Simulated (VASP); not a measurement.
# MnS (Fm-3m) in VASP: relaxation of cell and atoms with PBE

Aim: the relaxation of cell and atoms of MnS with PBE.

Everything below comes from runs of VASP 6.6.1. Logs are shortened: lines on timing, memory, paths and dates and some standing lists are left out, and cuts for length are marked.

## 1. The cell of the first run

Symmetry: Fm-3m, No. 225, cubic system. The conventional cell has a = 5.093 Å, b = 5.093 Å, c = 5.093 Å, α = 90.00°, β = 90.00°, γ = 90.00°. Within 3.4 Å of Mn (site symmetry m-3m) lie 6 S at 2.55 Å. Within 3.4 Å of S (site symmetry m-3m) lie 6 Mn at 2.55 Å.

## 2. Relaxation of cell and atoms, PBE, collinear spin, ferromagnetic start

File INCAR:

```
  PREC = Accurate
  ENCUT = 500
  EDIFF = 1E-7
  ISMEAR = 0
  SIGMA = 0.1
  LREAL = False
  LASPH = True
  NELM = 200
  ALGO = Normal
  ISIF = 3
  LWAVE = False
  LCHARG = False
  ISPIN = 2
  MAGMOM = 4.42 4.42 4.42 4.42 0.14 0.14 0.14 0.14
  LORBIT = 11
  LMAXMIX = 4
  GGA = PE
  IBRION = 2
  NSW = 80
  EDIFFG = -0.015
  GGA_COMPAT = False
  NELMIN = 4
  KPAR = 4
```

File KPOINTS:

```
regular mesh
0
Gamma
  8 8 8
```

File POSCAR:

```
MnS
1.0
    5.0926095871      0.0000000000      0.0000000000
    0.0000000000     -5.0926095871      0.0000000000
    0.0000000000      0.0000000000     -5.0926095871
Mn S
4 4
Direct
    0.0000000000      1.0000000000      1.0000000000
    0.5000000000      0.5000000000      1.0000000000
    0.5000000000      1.0000000000      0.5000000000
    0.0000000000      0.5000000000      0.5000000000
    0.5000000000      0.0000000000      0.0000000000
    0.0000000000      0.5000000000      0.0000000000
    0.0000000000      0.0000000000      0.5000000000
    0.5000000000      0.5000000000      0.5000000000
```

Potentials or basis: VASP PAW PBE potentials, release 64 (Mn_pv, S).

Run with:

```sh
$ cat potpaw_PBE.64/Mn_pv/POTCAR potpaw_PBE.64/S/POTCAR > POTCAR
$ mpirun -np 4 vasp_std > vasp.out
```

OUTCAR:

```text
PREC = Accurate
   ENCUT = 500
   EDIFF = 1E-7
   ISMEAR = 0
   LREAL = False
   LASPH = True
   NELM = 200
   ISIF = 3
   ISPIN = 2
   LORBIT = 11
   GGA = PE
   IBRION = 2
   NSW = 80
   EDIFFG = -0.015
   NELMIN = 4

 ion  position               nearest neighbor table
   1  0.000  0.000  0.000-   5 2.55   6 2.55   7 2.55   7 2.55   6 2.55   5 2.55
   2  0.500  0.500  0.000-   5 2.55   6 2.55   8 2.55   8 2.55   5 2.55   6 2.55
   3  0.500  0.000  0.500-   5 2.55   7 2.55   8 2.55   5 2.55   8 2.55   7 2.55
   4  0.000  0.500  0.500-   6 2.55   7 2.55   8 2.55   6 2.55   7 2.55   8 2.55
   5  0.500  0.000  0.000-   1 2.55   2 2.55   3 2.55   3 2.55   2 2.55   1 2.55
   6  0.000  0.500  0.000-   1 2.55   2 2.55   4 2.55   4 2.55   1 2.55   2 2.55
   7  0.000  0.000  0.500-   1 2.55   3 2.55   4 2.55   1 2.55   4 2.55   3 2.55
   8  0.500  0.500  0.500-   2 2.55   3 2.55   4 2.55   2 2.55   3 2.55   4 2.55

  LATTYP: Found a simple cubic cell.
 ALAT       =     5.0926095871

  Lattice vectors:

 A1 = (   5.0926095871,   0.0000000000,   0.0000000000)
 A2 = (   0.0000000000,  -5.0926095871,   0.0000000000)
 A3 = (   0.0000000000,   0.0000000000,  -5.0926095871)

Analysis of symmetry for initial positions (statically):
=====================================================================
 Subroutine PRICEL returns following result:

  LATTYP: Found a face centered cubic cell.
 ALAT       =     5.0926095871
[... 12 lines left out ...]
 Subroutine GETGRP returns: Found 48 space group operations
 (whereof 48 operations were pure point group operations)
 out of a pool of 48 trial point group operations.

The static configuration has the point symmetry O_h .

Analysis of symmetry for dynamics (positions and initial velocities):
=====================================================================
 Subroutine PRICEL returns following result:

  LATTYP: Found a face centered cubic cell.
 ALAT       =     5.0926095871
[... 12 lines left out ...]
 Subroutine GETGRP returns: Found 48 space group operations
 (whereof 48 operations were pure point group operations)
 out of a pool of 48 trial point group operations.

The dynamic configuration has the point symmetry O_h .

Analysis of structural, dynamic, and magnetic symmetry:
=====================================================================
 Subroutine PRICEL returns following result:

  LATTYP: Found a face centered cubic cell.
 ALAT       =     5.0926095871
[... 12 lines left out ...]
 Subroutine GETGRP returns: Found 48 space group operations
 (whereof 48 operations were pure point group operations)
 out of a pool of 48 trial point group operations.

The overall configuration has the point symmetry O_h .

 Subroutine INISYM returns: Found 48 space group operations
 (whereof 48 operations are pure point group operations),
 and found     4 'primitive' translations

----------------------------------------------------------------------------------------

                                     Primitive cell

  volume of cell :      33.0188

  direct lattice vectors                    reciprocal lattice vectors
     2.546304794  2.546304794  0.000000000     0.196362981  0.196362981  0.196362981
     2.546304794  0.000000000 -2.546304794     0.196362981 -0.196362981 -0.196362981
     0.000000000  2.546304794 -2.546304794    -0.196362981  0.196362981 -0.196362981

  length of vectors
     3.601018773  3.601018773  3.601018773     0.340110660  0.340110660  0.340110660

  position of ions in fractional coordinates (direct lattice)
     0.000000000  0.000000000  0.000000000
     0.500000000  0.500000000  0.500000000

  ion indices of the primitive-cell ions
   primitive index   ion index
                 1           1
                 2           5

----------------------------------------------------------------------------------------

 KPOINTS: regular mesh

Automatic generation of k-mesh.
 Grid dimensions read from file:
 generate k-points for:    8    8    8

 Generating k-lattice:

  Cartesian coordinates                     Fractional coordinates (reciprocal lattice)
     0.024545373  0.000000000  0.000000000     0.125000000  0.000000000  0.000000000
     0.000000000 -0.024545373  0.000000000     0.000000000  0.125000000  0.000000000
     0.000000000  0.000000000 -0.024545373     0.000000000  0.000000000  0.125000000

  Length of vectors
[... 81 lines left out ...]
   LHFCALC =     F    Hartree Fock is set to
   AEXX    =    0.0000 exact exchange contribution
   IVDW    =     0    specifies the selected vdW correction
   LEPSILON=     F    determine dielectric tensor
   LRPA    =     F    only Hartree local field effects (RPA)
 conjugate gradient relaxation of ions
 spin polarized calculation
 Gauss-broadening in eV      SIGMA  =   0.10
  energy-cutoff  :      500.00
  volume of cell :      132.08
 maximum number of plane-waves:      3407
 NGX is ok and might be reduce to    40
   NGX = 19   NGY = 19   NGZ = 19

--------------------------------------- Ionic step        1  -------------------------------------------

 number of electron      76.0000046 magnetization      18.0724375

 Free energy of the ion-electron system (eV)
  ---------------------------------------------------
  ext. energy  EPLUGINS =         0.00000000
  ---------------------------------------------------
  free energy    TOTEN  =       -56.34586839 eV

  energy without entropy =      -56.32567765  energy(sigma->0) =      -56.33577302

------------------------ aborting loop because EDIFF is reached ----------------------------------------

  FORCE on cell =-STRESS in cart. coord.  units (eV):
  Direction    XX          YY          ZZ          XY          YZ          ZX
  --------------------------------------------------------------------------------------
  -------------------------------------------------------------------------------------
  Total        0.4294074      0.4294074      0.4294074      0.0000000     -0.0000000     -0.0000000
  in kB        5.2090547      5.2090547      5.2090547      0.0000000     -0.0000000     -0.0000000
  external PRESSURE =       5.2090547 kB  Pullay stress =       0.0000000 kB

 VOLUME and BASIS-vectors are now :
 -----------------------------------------------------------------------------
  energy-cutoff  :      500.00
  volume of cell :      132.08
      direct lattice vectors                 reciprocal lattice vectors
     5.092609587  0.000000000  0.000000000     0.196362981  0.000000000  0.000000000
     0.000000000 -5.092609587  0.000000000     0.000000000 -0.196362981  0.000000000
     0.000000000  0.000000000 -5.092609587     0.000000000  0.000000000 -0.196362981

 POSITION                                       TOTAL-FORCE (eV/Angst)
 -----------------------------------------------------------------------------------
      0.00000      0.00000      0.00000         0.000000      0.000000     -0.000000
      2.54630     -2.54630      0.00000        -0.000000     -0.000000     -0.000000
      2.54630      0.00000     -2.54630         0.000000      0.000000      0.000000
      0.00000     -2.54630     -2.54630        -0.000000      0.000000     -0.000000
      2.54630      0.00000      0.00000        -0.000000      0.000000      0.000000
      0.00000     -2.54630      0.00000        -0.000000      0.000000      0.000000
      0.00000      0.00000     -2.54630        -0.000000      0.000000      0.000000
      2.54630     -2.54630     -2.54630        -0.000000      0.000000      0.000000
 -----------------------------------------------------------------------------------
    total drift:                               -0.000000     -0.000000      0.000000

  FREE ENERGIE OF THE ION-ELECTRON SYSTEM (eV)
  ---------------------------------------------------
  free  energy   TOTEN  =       -56.3458683852 eV

  energy  without entropy=      -56.3256776542  energy(sigma->0) =      -56.33577302

--------------------------------------- Ionic step        2  -------------------------------------------

 number of electron      76.0000021 magnetization      18.1660265

 Free energy of the ion-electron system (eV)
  ---------------------------------------------------
  ext. energy  EPLUGINS =         0.00000000
  ---------------------------------------------------
  free energy    TOTEN  =       -56.34773944 eV

  energy without entropy =      -56.32903294  energy(sigma->0) =      -56.33838619

 E-fermi :   7.3246     XC(G=0): -10.9468

 val. band max:        7.2893824790   @ k =   0.3750   0.2500   0.2500
 cond. band min:       7.3349003843   @ k =   0.3750   0.3750   0.3750
 fundamental gap:      0.0455179054
 Fermi energy:         7.3246272559

 spin component 1

 k-point     1 :       0.0000    0.0000    0.0000
  band No.  band energies     occupation
      1     -43.2993      1.00000
      2     -43.2993      1.00000
      3     -43.2993      1.00000
      4     -43.2935      1.00000
      5     -43.2935      1.00000
      6     -43.2935      1.00000
[... 1261 lines left out ...]
     49      11.5208      0.00000
     50      11.5208      0.00000

 [... further k-points ...]

 spin component 2

 k-point     1 :       0.0000    0.0000    0.0000
  band No.  band energies     occupation
      1     -38.9151      1.00000
      2     -38.9151      1.00000
      3     -38.9151      1.00000
      4     -38.9074      1.00000
      5     -38.9074      1.00000
      6     -38.9074      1.00000
[... 1261 lines left out ...]
     49      12.4496      0.00000
     50      12.4496      0.00000

 [... further k-points ...]

 [bands above 50 left out]

------------------------ aborting loop because EDIFF is reached ----------------------------------------

  FORCE on cell =-STRESS in cart. coord.  units (eV):
  Direction    XX          YY          ZZ          XY          YZ          ZX
  --------------------------------------------------------------------------------------
  -------------------------------------------------------------------------------------
  Total        0.0498884      0.0498884      0.0498884      0.0000000     -0.0000000     -0.0000000
  in kB        0.6005097      0.6005097      0.6005097      0.0000000     -0.0000000     -0.0000000
  external PRESSURE =       0.6005097 kB  Pullay stress =       0.0000000 kB

 VOLUME and BASIS-vectors are now :
 -----------------------------------------------------------------------------
  energy-cutoff  :      500.00
  volume of cell :      133.10
      direct lattice vectors                 reciprocal lattice vectors
     5.105796741 -0.000000000 -0.000000000     0.195855819 -0.000000000 -0.000000000
    -0.000000000 -5.105796741 -0.000000000    -0.000000000 -0.195855819 -0.000000000
    -0.000000000  0.000000000 -5.105796741    -0.000000000  0.000000000 -0.195855819

 POSITION                                       TOTAL-FORCE (eV/Angst)
 -----------------------------------------------------------------------------------
     -0.00000     -5.10580     -0.00000        -0.000000      0.000000      0.000000
      2.55290     -2.55290     -0.00000        -0.000000     -0.000000      0.000000
      2.55290     -5.10580     -2.55290        -0.000000     -0.000000     -0.000000
      5.10580     -2.55290     -2.55290        -0.000000      0.000000     -0.000000
      2.55290     -5.10580     -5.10580         0.000000     -0.000000      0.000000
      5.10580     -2.55290     -5.10580         0.000000      0.000000      0.000000
      5.10580     -5.10580     -2.55290         0.000000      0.000000      0.000000
      2.55290     -2.55290     -2.55290         0.000000      0.000000     -0.000000
 -----------------------------------------------------------------------------------
    total drift:                               -0.000000     -0.000000      0.000000

  FREE ENERGIE OF THE ION-ELECTRON SYSTEM (eV)
  ---------------------------------------------------
  free  energy   TOTEN  =       -56.3477394369 eV

  energy  without entropy=      -56.3290329385  energy(sigma->0) =      -56.33838619

 reached required accuracy - stopping structural energy minimisation

 total charge

# of ion       s       p       d       tot
------------------------------------------
    1        0.225   6.181   4.958  11.365
    2        0.225   6.181   4.958  11.365
    3        0.225   6.181   4.958  11.365
    4        0.225   6.181   4.958  11.365
    5        1.328   2.411   0.000   3.739
    6        1.328   2.411   0.000   3.739
    7        1.328   2.411   0.000   3.739
    8        1.328   2.411   0.000   3.739
--------------------------------------------------
tot          6.213  34.369  19.833  60.415

 magnetization (x)

# of ion       s       p       d       tot
------------------------------------------
    1        0.052   0.041   4.038   4.132
    2        0.052   0.041   4.038   4.132
    3        0.052   0.041   4.038   4.132
    4        0.052   0.041   4.038   4.132
    5        0.027   0.065   0.000   0.092
    6        0.027   0.065   0.000   0.092
    7        0.027   0.065   0.000   0.092
    8        0.027   0.065   0.000   0.092
--------------------------------------------------
tot          0.319   0.423  16.153  16.895
```

It took 2.5 min on 4 MPI ranks of AMD EPYC 9R45 (Zen 5), shared host; peak memory 0.48 GiB.

What came out:

```
Free energy                                           : -56.3477 eV
Relaxed volume                                        : 16.64 Å³/atom
Relaxed cell                                          : a = 5.106 Å, b = 5.106 Å, c = 5.106 Å, α = 90.00°, β = 90.00°, γ = 90.00°
Space group after relaxing (to 0.1 Å)                 : Fm-3m (No. 225)
Energy gained by relaxing                             : 0.2 meV/atom
Ionic steps                                           : 2
Pressure after relaxing                               : 0.1 GPa
Net moment                                            : 18.17 μB per cell
Site moments                                          : Mn +4.13; S +0.09 μB
Valence electrons inside the program's atomic spheres : Mn 11.37; S 3.74
```

The path:
| step | energy change (eV) | largest force (eV/Å) | pressure (GPa) | volume (Å³) |
| --- | --- | --- | --- | --- |
| 1 | 0.0000 | 0.0000 | 0.52 | 132.08 |
| 2 | -0.0019 | 0.0000 | 0.06 | 133.10 |

Final structure:
```cif
data_structure
_symmetry_space_group_name_H-M 'P 1'
_symmetry_Int_Tables_number 1
_cell_length_a 5.1058
_cell_length_b 5.1058
_cell_length_c 5.1058
_cell_angle_alpha 90.000
_cell_angle_beta 90.000
_cell_angle_gamma 90.000
_cell_volume 133.10
loop_
_atom_site_label
_atom_site_type_symbol
_atom_site_fract_x
_atom_site_fract_y
_atom_site_fract_z
_atom_site_occupancy
Mn1 Mn 0.00000 0.00000 0.00000 1
Mn2 Mn 0.50000 0.50000 0.00000 1
Mn3 Mn 0.50000 0.00000 0.50000 1
Mn4 Mn 0.00000 0.50000 0.50000 1
S1 S 0.50000 0.00000 0.00000 1
S2 S 0.00000 0.50000 0.00000 1
S3 S 0.00000 0.00000 0.50000 1
S4 S 0.50000 0.50000 0.50000 1
```

Caveat: semilocal functionals often make such compounds metallic where correlation or magnetic order opens a gap, which also shifts bond lengths; only a ferromagnetic start was run, and an antiferromagnetic order may lie lower in energy.
